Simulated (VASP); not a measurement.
Wanted: the native input for a VASP 6.6.1 run.

* Task: single point
* Functional: PBE
* Potentials or basis: VASP PAW PBE potentials, release 64 (Ta_pv, Cl, F)
* Cutoff: 600 eV
* k mesh: 3 × 3 × 3
* Occupations: gaussian, width 0.15 eV
* Spin: no spin polarisation
* Dipole correction: no
* Further INCAR settings: ALGO = Normal; EDIFF = 1e-06; NBANDS = 28

The structure of TaCl3F lies in POSCAR:

```
TaCl3F
1.0
    0.0000000000      2.9349951121      6.8062708875
    2.9348223091      0.0000000000      6.8062708875
    2.9348223091      2.9349951121      0.0000000000
Ta Cl F
1 3 1
Direct
    0.3939738083      0.3939738083      0.6060261917
    0.2993575936      0.2993575936      0.2006424064
    0.7993575936      0.7993575936      0.7006424064
    0.5592068974      0.5592068974      0.4407931026
    0.9480915071      0.9480915071      0.0519084929
```

The cell was generated, and may not be a known phase.

These files were run (other wordings do the same):

INCAR

```
SYSTEM = TaCl3F
PREC = Accurate
ENCUT = 600
EDIFF = 1E-6
ISMEAR = 0
SIGMA = 0.15
LREAL = .False.
LASPH = .True.
NELM = 120
ALGO = Normal
ISIF = 2
LWAVE = .False.
LCHARG = .False.
GGA = PE
NBANDS = 28
GGA_COMPAT = .False.
```

KPOINTS

```
Automatic mesh
0
Gamma
  3 3 3
  0 0 0
```

Potentials or basis: VASP PAW PBE potentials, release 64 (Ta_pv, Cl, F).

Run with:

```console
$ cat potpaw_PBE.64/Ta_pv/POTCAR potpaw_PBE.64/Cl/POTCAR potpaw_PBE.64/F/POTCAR > POTCAR
$ mpirun -np 1 vasp_std > vasp.out
```

It gave:

The pressure is 0.1 GPa, the largest force is 0.061 eV/Å and the band gap on the k mesh is zero (an odd number of electrons rules out a gap without spin polarisation).

Caveat: the k points lie up to 0.53 Å⁻¹ apart, too coarse for converged energies and pressures of a metal; spin-orbit coupling is left out, which moves the levels of the heavy elements; an odd number of electrons without spin polarisation forces a metal; a magnetic or distorted state may lie lower.

Wall time 56 s on 1 thread of Intel Xeon 8481C, with other jobs on the host, peak memory 0.35 GiB.
